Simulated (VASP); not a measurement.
# SiO2 (P3_121) in VASP: further runs

SiO2 is run at these levels: PBE; tasks: single point.

All numbers are computed with VASP 6.6.1; they aren't measurements. Logs are shortened: lines on timing, memory, paths and dates and some standing lists are left out, and cuts for length are marked.

## (1) The cell of the first run

It takes space group P3_121 (No. 152, trigonal). The conventional cell has a = 5.236 Å, b = 5.236 Å, c = 5.474 Å, α = 90.00°, β = 90.00°, γ = 120.00°. Si (site symmetry 2) has 4 O at 1.66 to 1.68 Å within 2.2 Å. O (site symmetry 1) has 2 Si at 1.66 to 1.68 Å within 2.2 Å.

## (2) Single point, PBE

INCAR reads:

```
ALGO = Normal
EDIFF = 1E-6
ENCUT = 600
GGA = PE
GGA_COMPAT = F
ISIF = 2
ISMEAR = 0
LASPH = T
LCHARG = F
LREAL = F
LWAVE = F
NBANDS = 34
NELM = 120
PREC = Accurate
SIGMA = 0.05
```

KPOINTS reads:

```
k-points
0
Gamma
  6 6 6
```

POSCAR reads:

```
SiO2
1.0
    5.2357027930      0.0000000000      0.0000000000
   -2.6178513965      4.5342516255      0.0000000000
    0.0000000000      0.0000000000      5.4739272701
Si O
3 6
Direct
    0.4766091231      0.0000000000      0.3333333333
    0.0000000000      0.4766091231      0.6666666667
    0.5233908769      0.5233908769      0.0000000000
    0.4145274489      0.2557006051      0.2053852410
    0.7442993949      0.1588268438      0.5387185743
    0.8411731562      0.5854725511      0.8720519076
    0.2557006051      0.4145274489      0.7946147590
    0.1588268438      0.7442993949      0.4612814257
    0.5854725511      0.8411731562      0.1279480924
```

Potentials or basis: VASP PAW PBE potentials, release 64 (Si, O).

The run is started by

```console
> cat potpaw_PBE.64/Si/POTCAR potpaw_PBE.64/O/POTCAR > POTCAR
> mpirun -np 1 vasp_std > vasp.out
```

OUTCAR:

```text
EDIFF = 1E-6
   ENCUT = 600
   GGA = PE
   ISIF = 2
   ISMEAR = 0
   LASPH = T
   LREAL = F
   NELM = 120
   PREC = Accurate

 ion  position               nearest neighbor table
   1  0.477  0.000  0.333-   9 1.66   5 1.66   4 1.68   8 1.68
   2  0.000  0.477  0.667-   6 1.66   8 1.66   7 1.68   5 1.68
   3  0.523  0.523  0.000-   7 1.66   4 1.66   6 1.68   9 1.68
   4  0.415  0.256  0.205-   3 1.66   1 1.68
   5  0.744  0.159  0.539-   1 1.66   2 1.68
   6  0.841  0.585  0.872-   2 1.66   3 1.68
   7  0.256  0.415  0.795-   3 1.66   2 1.68
   8  0.159  0.744  0.461-   2 1.66   1 1.68
   9  0.585  0.841  0.128-   1 1.66   3 1.68

  LATTYP: Found a hexagonal cell.
 ALAT       =     5.2357027930
 C/A-ratio  =     1.0455000000

  Lattice vectors:

 A1 = (   5.2357027930,   0.0000000000,   0.0000000000)
 A2 = (  -2.6178513965,   4.5342516255,   0.0000000000)
 A3 = (   0.0000000000,   0.0000000000,   5.4739272701)

Analysis of symmetry for initial positions (statically):
=====================================================================
 Subroutine PRICEL returns:
 Original cell was already a primitive cell.

 Routine SETGRP: Setting up the symmetry group for a
 hexagonal supercell.

 Subroutine GETGRP returns: Found  6 space group operations
 (whereof  2 operations were pure point group operations)
 out of a pool of 24 trial point group operations.

The static configuration has the point symmetry C_2 .
 The point group associated with its full space group is D_3 .

Analysis of symmetry for dynamics (positions and initial velocities):
=====================================================================
 Subroutine PRICEL returns:
 Original cell was already a primitive cell.

 Routine SETGRP: Setting up the symmetry group for a
 hexagonal supercell.

 Subroutine GETGRP returns: Found  6 space group operations
 (whereof  2 operations were pure point group operations)
 out of a pool of 24 trial point group operations.

The dynamic configuration has the point symmetry C_2 .
 The point group associated with its full space group is D_3 .

 Subroutine INISYM returns: Found  6 space group operations
 (whereof  2 operations are pure point group operations),
 and found     1 'primitive' translations

----------------------------------------------------------------------------------------

                                     Primitive cell

  volume of cell :     129.9510

  direct lattice vectors                    reciprocal lattice vectors
     5.235702793  0.000000000  0.000000000     0.190996326  0.110271781  0.000000000
    -2.617851396  4.534251625  0.000000000     0.000000000  0.220543561  0.000000000
     0.000000000  0.000000000  5.473927270     0.000000000  0.000000000  0.182684196

  length of vectors
     5.235702793  5.235702793  5.473927270     0.220543561  0.220543561  0.182684196

  position of ions in fractional coordinates (direct lattice)
     0.476609123  0.000000000  0.333333333
     0.000000000  0.476609123  0.666666667
     0.523390877  0.523390877  0.000000000
     0.414527449  0.255700605  0.205385241
     0.744299395  0.158826844  0.538718574
     0.841173156  0.585472551  0.872051908
     0.255700605  0.414527449  0.794614759
     0.158826844  0.744299395  0.461281426
     0.585472551  0.841173156  0.127948092

  ion indices of the primitive-cell ions
   primitive index   ion index
                 1           1
                 2           2
                 3           3
                 4           4
                 5           5
                 6           6
                 7           7
                 8           8
                 9           9

----------------------------------------------------------------------------------------

 KPOINTS: k-points

Automatic generation of k-mesh.
 Grid dimensions read from file:
 generate k-points for:    6    6    6

 Generating k-lattice:

  Cartesian coordinates                     Fractional coordinates (reciprocal lattice)
     0.031832721  0.018378630  0.000000000     0.166666667  0.000000000  0.000000000
     0.000000000  0.036757260  0.000000000     0.000000000  0.166666667  0.000000000
     0.000000000  0.000000000  0.030447366     0.000000000  0.000000000  0.166666667

  Length of vectors
     0.036757260  0.036757260  0.030447366

  Shift w.r.t. Gamma in fractional coordinates (k-lattice)
     0.000000000  0.000000000  0.000000000

 Subroutine IBZKPT returns following result:
 ===========================================

 Found     34 irreducible k-points:

 Following reciprocal coordinates:
            Coordinates               Weight
  0.000000  0.000000  0.000000      1.000000
  0.166667  0.000000  0.000000      6.000000
  0.333333 -0.000000  0.000000      6.000000
  0.500000  0.000000  0.000000      3.000000
  0.166667  0.166667  0.000000      6.000000
  0.333333  0.166667  0.000000     12.000000
[... 16 lines left out ...]
  0.500000  0.000000  0.333333      6.000000
  0.166667  0.166667  0.333333     12.000000
 [... further k-points ...]
   k-points           NKPTS =     34   k-points in BZ     NKDIM =     34   number of bands    NBANDS=     34
   number of dos      NEDOS =    301   number of ions     NIONS =      9
   total plane-waves  NPLWV =  84672
   dimension x,y,z NGX =    42 NGY =   42 NGZ =   48
   dimension x,y,z NGXF=    84 NGYF=   84 NGZF=   96
   ions per type =               3   6
   NGX,Y,Z   is equivalent  to a cutoff of  13.34, 13.34, 14.58 a.u.
   NGXF,Y,Z  is equivalent  to a cutoff of  26.67, 26.67, 29.16 a.u.
 SYSTEM =  unknown system
   PREC   = accura    normal or accurate (medium, high low for compatibility)
   ISTART =      0    job   : 0-new  1-cont  2-samecut
   ICHARG =      2    charge: 1-file 2-atom 10-const
   ISPIN  =      1    spin polarized calculation?
   LNONCOLLINEAR =      F non collinear calculations
   LSORBIT =      F    spin-orbit coupling
   LASPH  =      T    aspherical Exc in radial PAW
   ENCUT  =  600.0 eV  44.10 Ry    6.64 a.u.  10.46 10.46 10.93*2*pi/ulx,y,z
   NELM   =    120;   NELMIN=  2; NELMDL= -5     # of ELM steps
   EDIFF  = 0.1E-05   stopping-criterion for ELM
   LREAL  =      F    real-space projection
   EDIFFG = 0.1E-04   stopping-criterion for IOM
   NSW    =      0    number of steps for IOM
   IBRION =     -1    ionic relax: 0-MD 1-quasi-New 2-CG
   NFREE  =      0    steps in history (QN), initial steepest desc. (CG)
   ISIF   =      2    stress and relaxation
   ISYM   =      2    0-nonsym 1-usesym 2-fastsym
   POTIM  = 0.5000    time-step for ionic-motion
   TEBEG  =    0.0;   TEEND  =   0.0 temperature during run
   PSTRESS=    0.0 pullay stress
   NELECT =      48.0000    total number of electrons
   NUPDOWN=      -1.0000    fix difference up-down
   EMIN   =  10.00;   EMAX   =-10.00  energy-range for DOS
   EFERMI =   0.00;   METHOD = LEGACY
   ISMEAR =     0;   SIGMA  =   0.05  broadening in eV -4-tet -1-fermi 0-gaus
   EFERMI_NEDOS =   21; number of points for ismear=-14 and -15
   IALGO  =     38    algorithm
   IMIX   =      4    mixing-type and parameters
     AMIX     =   0.40;   BMIX     =  1.00
     AMIX_MAG =   1.60;   BMIX_MAG =  1.00
  volume/ion in A,a.u.               =      14.44        97.44
  Fermi-wavevector in a.u.,A,eV,Ry     =   1.174615  2.219700 18.772221  1.379719
  Thomas-Fermi vector in A             =   2.311009
   LORBIT       =      0    0 simple, 1 ext, 2 COOP (PROOUT), +10 PAW based schemes
   GGA     = PE    functional components
   LHFCALC =     F    Hartree Fock is set to
   AEXX    =    0.0000 exact exchange contribution
   IVDW    =     0    specifies the selected vdW correction
   LEPSILON=     F    determine dielectric tensor
   LRPA    =     F    only Hartree local field effects (RPA)
 non-spin polarized calculation
 Gauss-broadening in eV      SIGMA  =   0.05
  energy-cutoff  :      600.00
  volume of cell :      129.95
 maximum number of plane-waves:      4390
 NGX is ok and might be reduce to    42
   NGX = 21   NGY = 21   NGZ = 21

 number of electron      47.9999995 magnetization

 Free energy of the ion-electron system (eV)
  ---------------------------------------------------
  ext. energy  EPLUGINS =         0.00000000
  ---------------------------------------------------
  free energy    TOTEN  =       -70.73656225 eV

  energy without entropy =      -70.73656225  energy(sigma->0) =      -70.73656225

 E-fermi :   0.3772     XC(G=0):  -8.5820

 val. band max:        0.1192696219   @ k =   0.3333   0.3333   0.0000
 cond. band min:       5.1135785734   @ k =   0.0000   0.0000   0.0000
 fundamental gap:      4.9943089516
 Fermi energy:         0.3771650969

 k-point     1 :       0.0000    0.0000    0.0000
  band No.  band energies     occupation
      1     -18.7516      2.00000
      2     -17.4047      2.00000
      3     -17.4047      2.00000
      4     -16.9519      2.00000
      5     -16.9227      2.00000
      6     -16.9227      2.00000
[... 26 lines left out ...]
     33      11.6008      0.00000
     34      11.7013      0.00000

 k-point     2 :       0.1667    0.0000    0.0000
  band No.  band energies     occupation
      1     -18.6849      2.00000
      2     -17.5118      2.00000
      3     -17.4099      2.00000
      4     -16.9429      2.00000
      5     -16.9223      2.00000
      6     -16.9136      2.00000
[... 26 lines left out ...]
     33      11.4112      0.00000
     34      11.9543      0.00000
[... 775 lines left out ...]
     33      10.7064      0.00000
     34      11.4731      0.00000

 k-point    24 :       0.1667    0.1667    0.3333
  band No.  band energies     occupation
      1     -18.4186      2.00000
      2     -18.0038      2.00000
      3     -17.2631      2.00000
      4     -16.9485      2.00000
      5     -16.9169      2.00000
      6     -16.8723      2.00000
[... 26 lines left out ...]
     33      11.1899      0.00000
     34      11.4689      0.00000

 [... further k-points ...]

------------------------ aborting loop because EDIFF is reached ----------------------------------------

  FORCE on cell =-STRESS in cart. coord.  units (eV):
  Direction    XX          YY          ZZ          XY          YZ          ZX
  --------------------------------------------------------------------------------------
  -------------------------------------------------------------------------------------
  Total      -11.0783063    -11.0783063     -6.9018915      0.0000000      0.0000000     -0.0000000
  in kB     -136.5854149   -136.5854149    -85.0940287      0.0000000      0.0000000     -0.0000000
  external PRESSURE =    -119.4216195 kB  Pullay stress =       0.0000000 kB

 VOLUME and BASIS-vectors are now :
 -----------------------------------------------------------------------------
  energy-cutoff  :      600.00
  volume of cell :      129.95
      direct lattice vectors                 reciprocal lattice vectors
     5.235702793  0.000000000  0.000000000     0.190996326  0.110271781  0.000000000
    -2.617851396  4.534251625  0.000000000     0.000000000  0.220543561  0.000000000
     0.000000000  0.000000000  5.473927270     0.000000000  0.000000000  0.182684196

 POSITION                                       TOTAL-FORCE (eV/Angst)
 -----------------------------------------------------------------------------------
      2.49538      0.00000      1.82464        -0.347148      0.000000      0.000000
     -1.24769      2.16107      3.64928         0.173574     -0.300639      0.000000
      1.37016      2.37319      0.00000         0.173574      0.300639      0.000000
      1.50096      1.15941      1.12426         0.782005     -0.309831      0.011553
      3.48115      0.72016      2.94891        -0.122681      0.832151      0.011553
      2.87145      2.65468      4.77355        -0.659324     -0.522321      0.011553
      0.25360      1.87957      4.34966        -0.659324      0.522321     -0.011553
     -1.11690      3.37484      2.52502         0.782005      0.309831     -0.011553
      0.86329      3.81409      0.70038        -0.122681     -0.832151     -0.011553
 -----------------------------------------------------------------------------------
    total drift:                                0.000002      0.000002      0.000000

  FREE ENERGIE OF THE ION-ELECTRON SYSTEM (eV)
  ---------------------------------------------------
  free  energy   TOTEN  =       -70.7365622534 eV

  energy  without entropy=      -70.7365622534  energy(sigma->0) =      -70.73656225
```

Run time: 2.4 min. Hardware: 1 thread of Oxide Virtual Turin-like, shared host; peak memory 0.31 GiB.

What came out:

- Free energy: -70.7366 eV
- Pressure: -11.9 GPa
- Largest force: 0.841 eV/Å
- Band gap on the k mesh: 4.99 eV (least direct gap 5.29 eV)

Forces in eV/Å, atoms in the order of the input:
```
Si  -0.347  0.000  0.000
Si   0.174 -0.301  0.000
Si   0.174  0.301  0.000
O    0.782 -0.310  0.012
O   -0.123  0.832  0.012
O   -0.659 -0.522  0.012
O   -0.659  0.522 -0.012
O    0.782  0.310 -0.012
O   -0.123 -0.832 -0.012
```

Caveat: the stress differs along the axes, from -14 to -9 GPa. A k mesh can miss the band edges.

## (3) Single point, PBE

This run uses another cell than the first one, of 13.16 Å³/atom.

INCAR reads:

```
SYSTEM = SiO2
PREC = Accurate
ENCUT = 600
EDIFF = 1E-6
ISMEAR = 0
SIGMA = 0.05
LREAL = .False.
LASPH = .True.
NELM = 120
ALGO = Normal
ISIF = 2
LWAVE = .False.
LCHARG = .True.
GGA = PE
LELF = .True.
LVHAR = .True.
NBANDS = 34
ISYM = 0
GGA_COMPAT = .False.
```

KPOINTS reads:

```
Automatic mesh
0
Gamma
  6 6 6
  0 0 0
```

POSCAR, as its differences from that of step 2:

```diff
@@ -2,5 +2,5 @@
 1.0
-    5.2357027930      0.0000000000      0.0000000000
-   -2.6178513965      4.5342516255      0.0000000000
-    0.0000000000      0.0000000000      5.4739272701
+    5.0349006298      0.0000000000      0.0000000000
+   -2.5174503149      4.3603518510      0.0000000000
+    0.0000000000      0.0000000000      5.3928820646
 Si O
```

Potentials or basis: VASP PAW PBE potentials, release 64 (Si, O).

The run is started by

```console
> cat potpaw_PBE.64/Si/POTCAR potpaw_PBE.64/O/POTCAR > POTCAR
> mpirun -np 1 vasp_std > vasp.out
```

Run time: 11 min. Hardware: 1 thread of Oxide Virtual Turin-like, shared host; peak memory 0.49 GiB.

It converged, with:

- Free energy: -71.1314 eV
- Pressure: 2.8 GPa
- Largest force: 0.344 eV/Å
- Band gap on the k mesh: 5.78 eV (least direct gap 6.13 eV)

Forces on the atoms (eV/Å):
```
Si  -0.315  0.000  0.000
Si   0.158 -0.273  0.000
Si   0.158  0.273  0.000
O    0.001 -0.217  0.268
O    0.187  0.109  0.268
O   -0.188  0.107  0.268
O   -0.188 -0.107 -0.268
O    0.001  0.217 -0.268
O    0.187 -0.109 -0.268
```

Stress tensor (GPa, compression positive):
```
1.88 0.00 0.00
0.00 1.88 0.00
0.00 0.00 4.64
```

Levels at points of the mesh, in eV from the valence-band top:
| k point | band 21 | band 22 | band 23 | band 24 | band 25 | band 26 | band 27 | band 28 |
| --- | --- | --- | --- | --- | --- | --- | --- | --- |
| (0.00, 0.00, 0.00) | -0.96 | -0.57 | -0.35 | -0.35 | 5.78 | 9.18 | 9.18 | 9.40 |
| (0.50, 0.00, 0.00) | -1.08 | -0.81 | -0.26 | -0.02 | 7.93 | 8.72 | 9.55 | 9.57 |
| (0.00, 0.50, 0.00) | -1.08 | -0.81 | -0.26 | -0.02 | 7.93 | 8.72 | 9.55 | 9.57 |
| (0.50, 0.50, 0.00) | -1.08 | -0.81 | -0.26 | -0.02 | 7.93 | 8.72 | 9.55 | 9.57 |
| (0.00, 0.00, 0.50) | -1.22 | -0.15 | -0.15 | -0.10 | 7.70 | 7.70 | 8.88 | 9.77 |
| (0.50, 0.00, 0.50) | -0.88 | -0.78 | -0.61 | -0.23 | 8.56 | 9.20 | 9.52 | 9.60 |
| (0.00, 0.50, 0.50) | -0.88 | -0.78 | -0.61 | -0.23 | 8.56 | 9.20 | 9.52 | 9.60 |
| (0.50, 0.50, 0.50) | -0.88 | -0.78 | -0.61 | -0.23 | 8.56 | 9.20 | 9.52 | 9.60 |

A k mesh can miss the band edges. As with any semilocal functional, this PBE gap is likely too small.
